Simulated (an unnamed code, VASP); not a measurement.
# ZnGaC4N4 in VASP and in the unnamed code

INCAR

```
  PREC = Accurate
  ENCUT = 600
  EDIFF = 1E-6
  ISMEAR = 0
  SIGMA = 0.1
  LREAL = F
  LASPH = T
  NELM = 60
  ALGO = Normal
  ISIF = 3
  LWAVE = F
  LCHARG = F
  GGA = PE
  IBRION = 2
  NSW = 90
  EDIFFG = -0.04
```

The input KPOINTS:

```
Automatic mesh
0
Gamma
  4 4 4
```

The input POSCAR:

```
ZnGaC4N4
1.0
    3.5875062500     -3.6226953100      0.0000000000
    3.5875062500      3.6226953100      0.0000000000
    0.0000000000      0.0000000000      7.1750125100
Zn Ga C N
1 1 4 4
Direct
    0.5000000000      0.5000000000      0.5000000000
    0.0000000000      0.0000000000      0.0000000000
    0.8131467400      0.8131467400      0.8131467400
    0.1868532600      0.1868532600      0.1868532600
    0.8131467400      0.8131467400      0.1868532600
    0.1868532600      0.1868532600      0.8131467400
    0.6978417300      0.6978417300      0.6978417300
    0.3021582700      0.3021582700      0.3021582700
    0.6978417300      0.6978417300      0.3021582700
    0.3021582700      0.3021582700      0.6978417300
```

Input for the unnamed code:

```yaml
crystal:
  lattice:
    - [3.58750625, -3.62269531, 0.0]
    - [3.58750625, 3.62269531, 0.0]
    - [0.0, 0.0, 7.17501251]
  atoms:
    - { symbol: Zn, position: [0.5, 0.5, 0.5] }
    - { symbol: Ga, position: [0.0, 0.0, 0.0] }
    - { symbol: C, position: [0.81314674, 0.81314674, 0.81314674] }
    - { symbol: C, position: [0.18685326, 0.18685326, 0.18685326] }
    - { symbol: C, position: [0.81314674, 0.81314674, 0.18685326] }
    - { symbol: C, position: [0.18685326, 0.18685326, 0.81314674] }
    - { symbol: "N", position: [0.69784173, 0.69784173, 0.69784173] }
    - { symbol: "N", position: [0.30215827, 0.30215827, 0.30215827] }
    - { symbol: "N", position: [0.69784173, 0.69784173, 0.30215827] }
    - { symbol: "N", position: [0.30215827, 0.30215827, 0.69784173] }
basis:
  ecutwfc: 420
kpoints:
  mp_grid: { grid: [4, 4, 4] }
hamiltonian:
  xc: pbe
scf:
  occupations: { method: gaussian, width: 0.1 }
  lower_state_search: "off"
output:
  forces: true
  stress: true
  eigenvalues: true
relax:
  adjacent_minimum: "off"
  f_tol: 0.04
  max_steps: 70
  cell: { stress_tol: 0.4 }
```

Alike in both runs: task relaxation of cell and atoms; functional PBE; k mesh 4 × 4 × 4; occupations gaussian, width 0.1 eV; no spin polarisation.

|  | VASP | unnamed code |
| --- | --- | --- |
| version | VASP 6.6.1 | unnamed code |
| potentials or method | VASP PAW PBE potentials, release 64 (Zn, Ga_d, C, N) | scalar-relativistic, plane waves, PAW |
| plane-wave cutoff (eV) | 600 | 420 |
| valence electrons in the cell | 61 | 61 |

```csv
,VASP,unnamed code,unnamed code less VASP
"gap on the k mesh at the Fermi level, each at its own relaxed structure (eV)",none,none,-
relaxed volume (Å³/atom),21.71,21.33,-0.376
relaxed length of the cell vector where the two differ most in proportion (Å),7.472,7.415,-0.0567
```

A gap of «none» marks a metal or a gap that the smearing closes.

Noted on VASP's run: the standard files for N, O and F lose accuracy on very short bonds; the volume moved by over 15 %.

Cost of the runs:

- unnamed code: 48 s of wall time on 1 thread of an Intel Xeon 6975P-C (Granite Rapids), started by `dft run input.yaml --threads 1 --pin off --max-ram 2560MiB --backend cpu --events-out ev --progress --plain --runs-dir out`.

Each time is that of a single run on a host shared with other jobs, which can slow it. The unnamed code's time covers its whole relaxation, of 8 steps. The unnamed code was a development build. These times show the scale of the cost.
